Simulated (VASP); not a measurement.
# Pd (Fm-3m) in VASP: single point with PBEsol

Aim: the single point of Pd with PBEsol.

Program: VASP 6.6.1. These are calculated values, not measurements. Logs are shortened: lines on timing, memory, paths and dates and some standing lists are left out, and cuts for length are marked.

## 1. The cell of the first run

The structure is cubic, space group Fm-3m (No. 225). Conventional cell: a = 3.875 Å, b = 3.875 Å, c = 3.875 Å, α = 90.00°, β = 90.00°, γ = 90.00°. Pd (site symmetry m-3m) has 12 Pd at 2.74 Å within 3.6 Å.

## 2. Single point, PBEsol

INCAR

```
ALGO = Normal ; EDIFF = 1E-6
ENCUT = 500 ; GGA = PS
GGA_COMPAT = F ; ISIF = 2
ISMEAR = 0 ; LASPH = T
LCHARG = T ; LELF = T
LREAL = F ; LVHAR = T
LWAVE = F ; NBANDS = 11
NELM = 120 ; PREC = Accurate
SIGMA = 0.1
```

KPOINTS

```
k-points
0
Gamma
  18 18 18
```

POSCAR

```
Pd
1.0
    0.0000000000      1.9374199907      1.9374199907
    1.9374199907      0.0000000000      1.9374199907
    1.9374199907      1.9374199907      0.0000000000
Pd
1
Direct
    0.0000000000      0.0000000000      0.0000000000
```

Potentials or basis: VASP PAW PBE potentials, release 64 (Pd).

Started as:

```sh
$ cat potpaw_PBE.64/Pd/POTCAR > POTCAR
$ mpirun -np 1 vasp_std > vasp.out
```

OUTCAR:

```text
EDIFF = 1E-6
   ENCUT = 500
   GGA = PS
   ISIF = 2
   ISMEAR = 0
   LASPH = T
   LREAL = F
   NELM = 120
   PREC = Accurate

 ion  position               nearest neighbor table
   1  0.000  0.000  0.000-

  LATTYP: Found a face centered cubic cell.
 ALAT       =     3.8748399814

  Lattice vectors:

 A1 = (   0.0000000000,   1.9374199907,   1.9374199907)
 A2 = (   1.9374199907,   0.0000000000,   1.9374199907)
 A3 = (   1.9374199907,   1.9374199907,   0.0000000000)

Analysis of symmetry for initial positions (statically):
=====================================================================
 Subroutine PRICEL returns:
 Original cell was already a primitive cell.

 Routine SETGRP: Setting up the symmetry group for a
 face centered cubic supercell.

 Subroutine GETGRP returns: Found 48 space group operations
 (whereof 48 operations were pure point group operations)
 out of a pool of 48 trial point group operations.

The static configuration has the point symmetry O_h .

Analysis of symmetry for dynamics (positions and initial velocities):
=====================================================================
 Subroutine PRICEL returns:
 Original cell was already a primitive cell.

 Routine SETGRP: Setting up the symmetry group for a
 face centered cubic supercell.

 Subroutine GETGRP returns: Found 48 space group operations
 (whereof 48 operations were pure point group operations)
 out of a pool of 48 trial point group operations.

The dynamic configuration has the point symmetry O_h .

 Subroutine INISYM returns: Found 48 space group operations
 (whereof 48 operations are pure point group operations),
 and found     1 'primitive' translations

----------------------------------------------------------------------------------------

                                     Primitive cell

  volume of cell :      14.5446

  direct lattice vectors                    reciprocal lattice vectors
     0.000000000  1.937419991  1.937419991    -0.258075173  0.258075173  0.258075173
     1.937419991  0.000000000  1.937419991     0.258075173 -0.258075173  0.258075173
     1.937419991  1.937419991  0.000000000     0.258075173  0.258075173 -0.258075173

  length of vectors
     2.739925627  2.739925627  2.739925627     0.446999312  0.446999312  0.446999312

  position of ions in fractional coordinates (direct lattice)
     0.000000000  0.000000000  0.000000000

  ion indices of the primitive-cell ions
   primitive index   ion index
                 1           1

----------------------------------------------------------------------------------------

 KPOINTS: k-points

Automatic generation of k-mesh.
 Grid dimensions read from file:
 generate k-points for:   18   18   18

 Generating k-lattice:

  Cartesian coordinates                     Fractional coordinates (reciprocal lattice)
    -0.014337510  0.014337510  0.014337510     0.055555556  0.000000000  0.000000000
     0.014337510 -0.014337510  0.014337510     0.000000000  0.055555556  0.000000000
     0.014337510  0.014337510 -0.014337510     0.000000000  0.000000000  0.055555556

  Length of vectors
     0.024833295  0.024833295  0.024833295

  Shift w.r.t. Gamma in fractional coordinates (k-lattice)
     0.000000000  0.000000000  0.000000000

 Subroutine IBZKPT returns following result:
 ===========================================

 Found    195 irreducible k-points:

 Following reciprocal coordinates:
            Coordinates               Weight
  0.000000  0.000000  0.000000      1.000000
  0.055556  0.000000  0.000000      8.000000
  0.111111  0.000000  0.000000      8.000000
  0.166667  0.000000  0.000000      8.000000
  0.222222  0.000000  0.000000      8.000000
  0.277778  0.000000  0.000000      8.000000
[... 16 lines left out ...]
 -0.277778  0.055556  0.000000     24.000000
 -0.222222  0.055556  0.000000     24.000000
 [... further k-points ...]
   k-points           NKPTS =    195   k-points in BZ     NKDIM =    195   number of bands    NBANDS=     11
   number of dos      NEDOS =    301   number of ions     NIONS =      1
   total plane-waves  NPLWV =   8000
   dimension x,y,z NGX =    20 NGY =   20 NGZ =   20
   dimension x,y,z NGXF=    40 NGYF=   40 NGZF=   40
   ions per type =               1
   NGX,Y,Z   is equivalent  to a cutoff of  12.14, 12.14, 12.14 a.u.
   NGXF,Y,Z  is equivalent  to a cutoff of  24.27, 24.27, 24.27 a.u.
 SYSTEM =  unknown system
   PREC   = accura    normal or accurate (medium, high low for compatibility)
   ISTART =      0    job   : 0-new  1-cont  2-samecut
   ICHARG =      2    charge: 1-file 2-atom 10-const
   ISPIN  =      1    spin polarized calculation?
   LNONCOLLINEAR =      F non collinear calculations
   LSORBIT =      F    spin-orbit coupling
   LASPH  =      T    aspherical Exc in radial PAW
   ENCUT  =  500.0 eV  36.75 Ry    6.06 a.u.   5.00  5.00  5.00*2*pi/ulx,y,z
   NELM   =    120;   NELMIN=  2; NELMDL= -5     # of ELM steps
   EDIFF  = 0.1E-05   stopping-criterion for ELM
   LREAL  =      F    real-space projection
   EDIFFG = 0.1E-04   stopping-criterion for IOM
   NSW    =      0    number of steps for IOM
   IBRION =     -1    ionic relax: 0-MD 1-quasi-New 2-CG
   NFREE  =      0    steps in history (QN), initial steepest desc. (CG)
   ISIF   =      2    stress and relaxation
   ISYM   =      2    0-nonsym 1-usesym 2-fastsym
   POTIM  = 0.5000    time-step for ionic-motion
   TEBEG  =    0.0;   TEEND  =   0.0 temperature during run
   PSTRESS=    0.0 pullay stress
   NELECT =      10.0000    total number of electrons
   NUPDOWN=      -1.0000    fix difference up-down
   EMIN   =  10.00;   EMAX   =-10.00  energy-range for DOS
   EFERMI =   0.00;   METHOD = LEGACY
   ISMEAR =     0;   SIGMA  =   0.10  broadening in eV -4-tet -1-fermi 0-gaus
   EFERMI_NEDOS =   21; number of points for ismear=-14 and -15
   IALGO  =     38    algorithm
   IMIX   =      4    mixing-type and parameters
     AMIX     =   0.40;   BMIX     =  1.00
     AMIX_MAG =   1.60;   BMIX_MAG =  1.00
  volume/ion in A,a.u.               =      14.54        98.15
  Fermi-wavevector in a.u.,A,eV,Ry     =   1.444911  2.730486 28.405800  2.087767
  Thomas-Fermi vector in A             =   2.563152
   LORBIT       =      0    0 simple, 1 ext, 2 COOP (PROOUT), +10 PAW based schemes
   GGA     = PS    functional components
   LHFCALC =     F    Hartree Fock is set to
   AEXX    =    0.0000 exact exchange contribution
   IVDW    =     0    specifies the selected vdW correction
   LEPSILON=     F    determine dielectric tensor
   LRPA    =     F    only Hartree local field effects (RPA)
 non-spin polarized calculation
 Gauss-broadening in eV      SIGMA  =   0.10
  energy-cutoff  :      500.00
  volume of cell :       14.54
 maximum number of plane-waves:       380
   NGX =  9   NGY =  9   NGZ =  9

 number of electron      10.0000002 magnetization

 Free energy of the ion-electron system (eV)
  ---------------------------------------------------
  ext. energy  EPLUGINS =         0.00000000
  ---------------------------------------------------
  free energy    TOTEN  =        -5.96943419 eV

  energy without entropy =       -5.95793399  energy(sigma->0) =       -5.96368409

 E-fermi :   9.8625     XC(G=0): -13.4677

 val. band max:        9.8612735476   @ k =  -0.4444   0.3889   0.1111
 cond. band min:       9.8631199431   @ k =   0.5000   0.1111   0.0000
 fundamental gap:      0.0018463954
 Fermi energy:         9.8625011308

 k-point     1 :       0.0000    0.0000    0.0000
  band No.  band energies     occupation
      1       2.5095      2.00000
      2       6.9401      2.00000
      3       6.9401      2.00000
      4       6.9401      2.00000
      5       8.6111      2.00000
      6       8.6111      2.00000
      7      26.9918      0.00000
      8      31.8430      0.00000
      9      31.8430      0.00000
     10      31.8430      0.00000
     11      35.9078      0.00000

 k-point     2 :       0.0556    0.0000    0.0000
  band No.  band energies     occupation
      1       2.6234      2.00000
      2       6.8983      2.00000
      3       6.9804      2.00000
      4       6.9804      2.00000
      5       8.5912      2.00000
      6       8.5912      2.00000
      7      27.1179      0.00000
      8      31.0809      0.00000
      9      31.9772      0.00000
     10      31.9772      0.00000
     11      35.9537      0.00000

 k-point     3 :       0.1111    0.0000    0.0000
  band No.  band energies     occupation
      1       2.9526      2.00000
      2       6.7936      2.00000
      3       7.0857      2.00000
      4       7.0857      2.00000
      5       8.5494      2.00000
      6       8.5494      2.00000
      7      27.4065      0.00000
      8      29.5371      0.00000
      9      32.3589      0.00000
     10      32.3589      0.00000
     11      36.2927      0.00000

 k-point     4 :       0.1667    0.0000    0.0000
  band No.  band energies     occupation
      1       3.4498      2.00000
      2       6.6939      2.00000
      3       7.2041      2.00000
      4       7.2041      2.00000
      5       8.5421      2.00000
      6       8.5421      2.00000
      7      27.1478      0.00000
      8      28.3300      0.00000
      9      32.9171      0.00000
     10      32.9171      0.00000
     11      36.0715      0.00000
[... 239 lines left out ...]
 k-point    22 :      -0.3333    0.0556    0.0000
  band No.  band energies     occupation
      1       4.5906      2.00000
      2       7.0305      2.00000
      3       7.1162      2.00000
      4       8.0597      2.00000
      5       9.1429      2.00000
      6       9.8744      0.86618
      7      20.7568      0.00000
      8      27.1556      0.00000
      9      31.0526      0.00000
     10      33.1377      0.00000
     11      35.8821      0.00000

 k-point    23 :      -0.2778    0.0556    0.0000
  band No.  band energies     occupation
      1       4.5426      2.00000
      2       7.0840      2.00000
      3       7.2309      2.00000
      4       7.2970      2.00000
      5       8.7768      2.00000
      6       9.3949      2.00000
      7      22.7954      0.00000
      8      27.6759      0.00000
      9      31.7013      0.00000
     10      34.6291      0.00000
     11      35.0492      0.00000

 k-point    24 :      -0.2222    0.0556    0.0000
  band No.  band energies     occupation
      1       4.2488      2.00000
      2       6.6977      2.00000
      3       7.2741      2.00000
      4       7.3109      2.00000
      5       8.4819      2.00000
      6       9.0221      2.00000
      7      24.8381      0.00000
      8      28.0915      0.00000
      9      32.1565      0.00000
     10      34.4960      0.00000
     11      34.9268      0.00000

 [... further k-points ...]

------------------------ aborting loop because EDIFF is reached ----------------------------------------

  FORCE on cell =-STRESS in cart. coord.  units (eV):
  Direction    XX          YY          ZZ          XY          YZ          ZX
  --------------------------------------------------------------------------------------
  -------------------------------------------------------------------------------------
  Total       -0.0234334     -0.0234334     -0.0234334      0.0000000      0.0000000      0.0000000
  in kB       -2.5813403     -2.5813403     -2.5813403      0.0000000      0.0000000      0.0000000
  external PRESSURE =      -2.5813403 kB  Pullay stress =       0.0000000 kB

 VOLUME and BASIS-vectors are now :
 -----------------------------------------------------------------------------
  energy-cutoff  :      500.00
  volume of cell :       14.54
      direct lattice vectors                 reciprocal lattice vectors
     0.000000000  1.937419991  1.937419991    -0.258075173  0.258075173  0.258075173
     1.937419991  0.000000000  1.937419991     0.258075173 -0.258075173  0.258075173
     1.937419991  1.937419991  0.000000000     0.258075173  0.258075173 -0.258075173

 POSITION                                       TOTAL-FORCE (eV/Angst)
 -----------------------------------------------------------------------------------
      0.00000      0.00000      0.00000         0.000000     -0.000000     -0.000000
 -----------------------------------------------------------------------------------
    total drift:                                0.000000     -0.000000      0.000000

  FREE ENERGIE OF THE ION-ELECTRON SYSTEM (eV)
  ---------------------------------------------------
  free  energy   TOTEN  =        -5.9694341903 eV

  energy  without entropy=       -5.9579339859  energy(sigma->0) =       -5.96368409
```

It took 17 s on 1 thread of Intel Xeon 8481C, shared host; peak memory 0.15 GiB.

Results:

```
Free energy            : -5.9694 eV
Pressure               : -0.3 GPa
Band gap on the k mesh : zero (bands 5 and 6 overlap by 1.62 eV)
```

Levels at points of the mesh, in eV from the Fermi level:
```csv
k point,band 3,band 4,band 5,band 6,band 7,band 8
"(0.00, 0.00, 0.00)",-2.92,-2.92,-1.25,-1.25,17.13,21.98
"(0.50, 0.00, 0.00)",-2.97,-0.02,-0.02,0.89,7.37,16.49
"(0.50, 0.50, 0.00)",-0.04,0.30,0.30,3.25,10.86,13.19
```

Caveat: the PAW data sets were made with another functional, which shifts forces and pressure a little.
